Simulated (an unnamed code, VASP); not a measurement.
# SiB2C5 in VASP and in the unnamed code

```
CELL_PARAMETERS angstrom
0.00000 5.14665 0.00000
5.14665 0.00000 0.00000
2.57333 2.57333 -4.72126
ATOMIC_POSITIONS crystal
Si 0.25000 0.25000 0.50000
Si 0.75000 0.75000 0.50000
C 0.80300 0.30300 0.71400
C 0.30300 0.48300 0.71400
C 0.48300 0.98300 0.71400
C 0.98300 0.80300 0.71400
C 0.69700 0.51700 0.28600
C 0.19700 0.69700 0.28600
C 0.01700 0.19700 0.28600
C 0.51700 0.01700 0.28600
C 0.00000 0.00000 0.00000
C 0.50000 0.50000 0.00000
B 0.87500 0.37500 0.00000
B 0.37500 0.12500 0.00000
B 0.12500 0.62500 0.00000
B 0.62500 0.87500 0.00000
```

Alike in both runs: task single point; functional PBE; k mesh 7 × 7 × 7; occupations fermi-dirac, width 0.0139 eV; no spin polarisation.

|  | VASP | unnamed code |
| --- | --- | --- |
| version | VASP 6.6.1 | unnamed code |
| potentials or method | VASP PAW PBE potentials, release 64 (Si, C, B) | PAW plane waves |
| plane-wave cutoff (eV) | 600 | 420 |
| valence electrons in the cell | 60 | 60 |

The unnamed code gave:

```
pressure (GPa)                                                : -12.9
traceless stress, the component that is largest in VASP (GPa) : -0.08
rms of the force components (eV/Å)                            : 0.447
```

**Question.** Which values does VASP return?

**Answer.** Pressure (GPa): -12.9; traceless stress, the component that is largest in VASP (GPa): -0.03; rms of the force components (eV/Å): 0.447.

Atom by atom the forces differ by 0.002 eV/Å (rms over components). With one functional, cell and mesh, what is left measures potentials, basis and numerics.
